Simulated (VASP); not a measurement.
Te: single point with r2SCAN

Crystal: Te.

```
Te
1.0
     3.18140    0.00000    0.00000
     0.00000    3.18140    0.00000
     0.00000    0.00000    3.18140
Te
1
Direct
  0.00000 0.00000 0.00000
```

This isn't the form of Te at room conditions, which is trigonal, of chains.

- Program: VASP 6.6.1
- Task: single point
- Functional: r2SCAN
- Potentials or basis: VASP PAW PBE potentials, release 64 (Te)
- Cutoff: 550 eV
- k mesh: 7 × 7 × 7
- Occupations: methfessel-paxton, width 0.05 eV
- Spin: no spin polarisation
- Dipole correction: no
- Further INCAR settings: ALGO = Normal; EDIFF = 1e-06; NBANDS = 9

```
Pressure               : 0.0 GPa
Band gap on the k mesh : zero (bands 3 and 4 overlap by 5.64 eV)
```

Levels at points of the mesh, in eV from the Fermi level:
```
           k point  band 1  band 2  band 3  band 4  band 5  band 6  band 7
(0.00, 0.00, 0.00)  -14.37    1.23    1.23    1.23    6.32    6.32    7.26
```

It took 26 s on 1 thread of Intel Xeon 8481C (shared host), peak memory 0.14 GiB.

Caveat: the PAW data sets were made with another functional, which shifts forces and pressure a little; spin-orbit coupling is left out, which moves the levels of the heavy elements.
